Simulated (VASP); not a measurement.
# GeW4 (Pm-3m) in VASP: notebook, part 2 of 2

VASP 6.6.1.

### Step 5. Relaxation of cell and atoms, PBE

INCAR reads:

```
PREC = Accurate
ENCUT = 500
EDIFF = 1E-7
ISMEAR = 0
SIGMA = 0.1
LREAL = F
LASPH = T
NELM = 120
ALGO = Normal
ISIF = 3
LWAVE = F
LCHARG = F
GGA = PE
IBRION = 2
NSW = 100
EDIFFG = -0.01
GGA_COMPAT = F
NELMIN = 4
```

KPOINTS reads:

```
regular mesh
0
Gamma
  8 8 8
```

POSCAR reads:

```
GeW4
1.0
    4.7963338063      0.0000000000      0.0000000000
    0.0000000000      4.7963338063      0.0000000000
    0.0000000000      0.0000000000      4.7963338063
Ge W
1 4
Direct
    0.0000000000      0.0000000000      0.0000000000
    0.5000000000      0.5000000000      0.5000000000
    0.0000000000      0.5000000000      0.5000000000
    0.5000000000      0.0000000000      0.5000000000
    0.5000000000      0.5000000000      0.0000000000
```

Potentials or basis: VASP PAW PBE potentials, release 64 (Ge_d, W_sv).

Run with:

```bash
cat potpaw_PBE.64/Ge_d/POTCAR potpaw_PBE.64/W_sv/POTCAR > POTCAR
mpirun -np 1 vasp_std > vasp.out
```

OUTCAR:

```text
PREC = Accurate
   ENCUT = 500
   EDIFF = 1E-7
   ISMEAR = 0
   LREAL = F
   LASPH = T
   NELM = 120
   ISIF = 3
   GGA = PE
   IBRION = 2
   NSW = 100
   EDIFFG = -0.01
   NELMIN = 4

 ion  position               nearest neighbor table
   1  0.000  0.000  0.000-
   2  0.500  0.500  0.500-   3 2.40   4 2.40   5 2.40   5 2.40   4 2.40   3 2.40
   3  0.000  0.500  0.500-   2 2.40   2 2.40   5 3.39   5 3.39   4 3.39   4 3.39   4 3.39   5 3.39
                             5 3.39   4 3.39
   4  0.500  0.000  0.500-   2 2.40   2 2.40   5 3.39   5 3.39   3 3.39   3 3.39   5 3.39   5 3.39
                             3 3.39   3 3.39
   5  0.500  0.500  0.000-   2 2.40   2 2.40   4 3.39   3 3.39   3 3.39   4 3.39   4 3.39   4 3.39
                             3 3.39   3 3.39

  LATTYP: Found a simple cubic cell.
 ALAT       =     4.7963338063

  Lattice vectors:

 A1 = (   4.7963338063,   0.0000000000,   0.0000000000)
 A2 = (   0.0000000000,   4.7963338063,   0.0000000000)
 A3 = (   0.0000000000,   0.0000000000,   4.7963338063)

Analysis of symmetry for initial positions (statically):
=====================================================================
 Subroutine PRICEL returns:
 Original cell was already a primitive cell.

 Routine SETGRP: Setting up the symmetry group for a
 simple cubic supercell.

 Subroutine GETGRP returns: Found 48 space group operations
 (whereof 48 operations were pure point group operations)
 out of a pool of 48 trial point group operations.

The static configuration has the point symmetry O_h .

Analysis of symmetry for dynamics (positions and initial velocities):
=====================================================================
 Subroutine PRICEL returns:
 Original cell was already a primitive cell.

 Routine SETGRP: Setting up the symmetry group for a
 simple cubic supercell.

 Subroutine GETGRP returns: Found 48 space group operations
 (whereof 48 operations were pure point group operations)
 out of a pool of 48 trial point group operations.

The dynamic configuration has the point symmetry O_h .

 Subroutine INISYM returns: Found 48 space group operations
 (whereof 48 operations are pure point group operations),
 and found     1 'primitive' translations

----------------------------------------------------------------------------------------

                                     Primitive cell

  volume of cell :     110.3388

  direct lattice vectors                    reciprocal lattice vectors
     4.796333806  0.000000000  0.000000000     0.208492578  0.000000000  0.000000000
     0.000000000  4.796333806  0.000000000     0.000000000  0.208492578  0.000000000
     0.000000000  0.000000000  4.796333806     0.000000000  0.000000000  0.208492578

  length of vectors
     4.796333806  4.796333806  4.796333806     0.208492578  0.208492578  0.208492578

  position of ions in fractional coordinates (direct lattice)
     0.000000000  0.000000000  0.000000000
     0.500000000  0.500000000  0.500000000
     0.000000000  0.500000000  0.500000000
     0.500000000  0.000000000  0.500000000
     0.500000000  0.500000000  0.000000000

[... 35 lines left out ...]
            Coordinates               Weight
  0.000000  0.000000  0.000000      1.000000
  0.125000  0.000000  0.000000      6.000000
  0.250000  0.000000  0.000000      6.000000
  0.375000  0.000000  0.000000      6.000000
  0.500000  0.000000  0.000000      3.000000
  0.125000  0.125000  0.000000     12.000000
[... 16 lines left out ...]
  0.375000  0.375000  0.125000     24.000000
  0.500000  0.375000  0.125000     24.000000
 [... further k-points ...]
   k-points           NKPTS =     35   k-points in BZ     NKDIM =     35   number of bands    NBANDS=     42
   number of dos      NEDOS =    301   number of ions     NIONS =      5
   total plane-waves  NPLWV =  46656
   dimension x,y,z NGX =    36 NGY =   36 NGZ =   36
   dimension x,y,z NGXF=    72 NGYF=   72 NGZF=   72
   ions per type =               1   4
   NGX,Y,Z   is equivalent  to a cutoff of  12.48, 12.48, 12.48 a.u.
   NGXF,Y,Z  is equivalent  to a cutoff of  24.96, 24.96, 24.96 a.u.
 SYSTEM =  unknown system
   PREC   = accura    normal or accurate (medium, high low for compatibility)
   ISTART =      0    job   : 0-new  1-cont  2-samecut
   ICHARG =      2    charge: 1-file 2-atom 10-const
   ISPIN  =      1    spin polarized calculation?
   LNONCOLLINEAR =      F non collinear calculations
   LSORBIT =      F    spin-orbit coupling
   LASPH  =      T    aspherical Exc in radial PAW
   ENCUT  =  500.0 eV  36.75 Ry    6.06 a.u.   8.74  8.74  8.74*2*pi/ulx,y,z
   NELM   =    120;   NELMIN=  4; NELMDL= -5     # of ELM steps
   EDIFF  = 0.1E-06   stopping-criterion for ELM
   LREAL  =      F    real-space projection
   EDIFFG = -.1E-01   stopping-criterion for IOM
   NSW    =    100    number of steps for IOM
   IBRION =      2    ionic relax: 0-MD 1-quasi-New 2-CG
   NFREE  =      1    steps in history (QN), initial steepest desc. (CG)
   ISIF   =      3    stress and relaxation
   ISYM   =      2    0-nonsym 1-usesym 2-fastsym
   POTIM  = 0.5000    time-step for ionic-motion
   TEBEG  =    0.0;   TEEND  =   0.0 temperature during run
   PSTRESS=    0.0 pullay stress
   NELECT =      70.0000    total number of electrons
   NUPDOWN=      -1.0000    fix difference up-down
   EMIN   =  10.00;   EMAX   =-10.00  energy-range for DOS
   EFERMI =   0.00;   METHOD = LEGACY
   ISMEAR =     0;   SIGMA  =   0.10  broadening in eV -4-tet -1-fermi 0-gaus
   EFERMI_NEDOS =   21; number of points for ismear=-14 and -15
   IALGO  =     38    algorithm
   IMIX   =      4    mixing-type and parameters
     AMIX     =   0.40;   BMIX     =  1.00
     AMIX_MAG =   1.60;   BMIX_MAG =  1.00
  volume/ion in A,a.u.               =      22.07       148.92
  Fermi-wavevector in a.u.,A,eV,Ry     =   1.406689  2.658257 26.922856  1.978774
  Thomas-Fermi vector in A             =   2.529024
   LORBIT       =      0    0 simple, 1 ext, 2 COOP (PROOUT), +10 PAW based schemes
   GGA     = PE    functional components
   LHFCALC =     F    Hartree Fock is set to
   AEXX    =    0.0000 exact exchange contribution
   IVDW    =     0    specifies the selected vdW correction
   LEPSILON=     F    determine dielectric tensor
   LRPA    =     F    only Hartree local field effects (RPA)
 conjugate gradient relaxation of ions
 non-spin polarized calculation
 Gauss-broadening in eV      SIGMA  =   0.10
  energy-cutoff  :      500.00
  volume of cell :      110.34
 maximum number of plane-waves:      2829
 NGX is ok and might be reduce to    36

--------------------------------------- Ionic step        1  -------------------------------------------

 number of electron      69.9999961 magnetization

 Free energy of the ion-electron system (eV)
  ---------------------------------------------------
  ext. energy  EPLUGINS =         0.00000000
  ---------------------------------------------------
  free energy    TOTEN  =       -45.01189802 eV

  energy without entropy =      -44.97336197  energy(sigma->0) =      -44.99262999

------------------------ aborting loop because EDIFF is reached ----------------------------------------

  FORCE on cell =-STRESS in cart. coord.  units (eV):
  Direction    XX          YY          ZZ          XY          YZ          ZX
  --------------------------------------------------------------------------------------
  -------------------------------------------------------------------------------------
  Total        0.3851793      0.3851793      0.3851793     -0.0000000      0.0000000      0.0000000
  in kB        5.5930058      5.5930058      5.5930058     -0.0000000      0.0000000      0.0000000
  external PRESSURE =       5.5930058 kB  Pullay stress =       0.0000000 kB
[... 65 lines left out ...]
--------------------------------------- Ionic step        3  -------------------------------------------

 number of electron      69.9999957 magnetization

 Free energy of the ion-electron system (eV)
  ---------------------------------------------------
  ext. energy  EPLUGINS =         0.00000000
  ---------------------------------------------------
  free energy    TOTEN  =       -45.01268962 eV

  energy without entropy =      -44.97421153  energy(sigma->0) =      -44.99345057

 E-fermi :   6.6491     XC(G=0): -11.3206

 val. band max:        6.6385857208   @ k =   0.5000   0.1250   0.1250
 cond. band min:       6.6518898074   @ k =   0.1250   0.0000   0.0000
 fundamental gap:      0.0133040866
 Fermi energy:         6.6491116997

 k-point     1 :       0.0000    0.0000    0.0000
  band No.  band energies     occupation
      1     -67.7981      2.00000
      2     -67.7436      2.00000
      3     -67.7436      2.00000
      4     -66.5750      2.00000
      5     -32.9023      2.00000
      6     -32.9023      2.00000
[... 1069 lines left out ...]
     41       8.0227      0.00000
     42       8.8295      0.00000

 [... further k-points ...]
[... 5 lines left out ...]
  --------------------------------------------------------------------------------------
  -------------------------------------------------------------------------------------
  Total        0.0051299      0.0051299      0.0051299     -0.0000000      0.0000000      0.0000000
  in kB        0.0741804      0.0741804      0.0741804     -0.0000000      0.0000000      0.0000000
  external PRESSURE =       0.0741804 kB  Pullay stress =       0.0000000 kB
[... 20 lines left out ...]
  FREE ENERGIE OF THE ION-ELECTRON SYSTEM (eV)
  ---------------------------------------------------
  free  energy   TOTEN  =       -45.0126896154 eV

  energy  without entropy=      -44.9742115271  energy(sigma->0) =      -44.99345057

 reached required accuracy - stopping structural energy minimisation
```

OSZICAR:

```text
N       E                     dE             d eps       ncg     rms          rms(c)
DAV:   1     0.920966932183E+03    0.92097E+03   -0.39613E+04  3412   0.271E+03
DAV:   2     0.419134473462E+02   -0.87905E+03   -0.86332E+03  2988   0.762E+02
DAV:   3    -0.437797200562E+02   -0.85693E+02   -0.83256E+02  3442   0.178E+02
[... 32 lines left out ...]
DAV:   5    -0.450127163562E+02    0.81802E-04   -0.39388E-04  3628   0.147E-01    0.907E-02
DAV:   6    -0.450126901665E+02    0.26190E-04   -0.19488E-04  3386   0.950E-02    0.160E-02
DAV:   7    -0.450126905112E+02   -0.34473E-06   -0.17451E-05  3650   0.320E-02    0.496E-03
DAV:   8    -0.450126895164E+02    0.99484E-06   -0.27590E-06  3694   0.124E-02    0.272E-03
DAV:   9    -0.450126896154E+02   -0.98997E-07   -0.34177E-07  2864   0.484E-03
   3 F= -.45012690E+02 E0= -.44993451E+02  d E =-.791598E-03
```

CONTCAR:

```text
GeW4
   1.00000000000000
     4.8029600775661185   -0.0000000000000000    0.0000000000000000
    -0.0000000000000000    4.8029600775661185    0.0000000000000000
    -0.0000000000000000    0.0000000000000000    4.8029600775661185
  Ge              W
     1     4
Direct
     0.0000000000000000    0.0000000000000000    0.0000000000000000
     0.5000000000000000    0.5000000000000000    0.5000000000000000
     0.0000000000000000    0.5000000000000000    0.5000000000000000
     0.5000000000000000    0.0000000000000000    0.5000000000000000
     0.5000000000000000    0.5000000000000000    0.0000000000000000

  0.00000000E+00  0.00000000E+00  0.00000000E+00
  0.00000000E+00  0.00000000E+00  0.00000000E+00
  0.00000000E+00  0.00000000E+00  0.00000000E+00
  0.00000000E+00  0.00000000E+00  0.00000000E+00
  0.00000000E+00  0.00000000E+00  0.00000000E+00
```

Wall time 5.2 min (1 thread of Intel Xeon 8259CL, shared host); peak memory 0.29 GiB.

What came out:

```
Free energy                           : -45.0127 eV
Relaxed volume                        : 22.16 Å³/atom
Relaxed cell                          : a = 4.803 Å, b = 4.803 Å, c = 4.803 Å, α = 90.00°, β = 90.00°, γ = 90.00°
Space group after relaxing (to 0.1 Å) : Pm-3m (No. 221)
Energy gained by relaxing             : 0.2 meV/atom
Ionic steps                           : 3
Pressure after relaxing               : 0.0 GPa
Band gap on the k mesh                : zero (bands 35 and 36 overlap by 0.64 eV)
```

The path:
```tsv
step	energy change (eV)	largest force (eV/Å)	pressure (GPa)	volume (Å³)
1	0.0000	0.0000	0.56	110.34
2	0.0015	0.0000	-0.93	111.57
3	-0.0008	0.0000	0.01	110.80
```

Final structure:
```xyz
5
Lattice="4.8030 0.0000 0.0000 0.0000 4.8030 0.0000 0.0000 0.0000 4.8030" Properties=species:S:1:pos:R:3 pbc="T T T"
Ge    0.0000    0.0000    0.0000
W     2.4015    2.4015    2.4015
W     0.0000    2.4015    2.4015
W     2.4015    0.0000    2.4015
W     2.4015    2.4015    0.0000
```

Caveat: spin-orbit coupling is left out, which moves the levels of the heavy elements.

### Step 6. Overview

```tsv
task	cell	k mesh	gap on the mesh (eV)	pressure (GPa)	relaxed volume (Å³/atom)
single point	a = 4.796 Å, 5 atoms	4 × 4 × 4	none	1.1	-
relaxation of cell and atoms	relaxed from a = 4.357 Å, 5 atoms	4 × 4 × 4	none	0.0	22.24
single point	a = 4.794 Å, 5 atoms	8 × 8 × 8	none	0.8	-
relaxation of cell and atoms	relaxed from a = 4.796 Å, 5 atoms	8 × 8 × 8	none	0.0	22.16
```

Alike in all rows: level PBE; potentials or basis VASP PAW PBE potentials, release 64 (Ge_d, W_sv); no spin polarisation; cutoff (eV) 500; smearing gaussian 0.1 eV.

Caveats: some runs use coarse meshes; spin-orbit coupling is left out, which moves the levels of the heavy elements; the volume moved by over 15 % at a fixed basis, so the end points are rough (at least some runs).

Total energies depend on the potentials used, so only differences within one code and one set of settings carry meaning.

The gap in the log of VASP goes by the Fermi energy; the results here count the filled bands.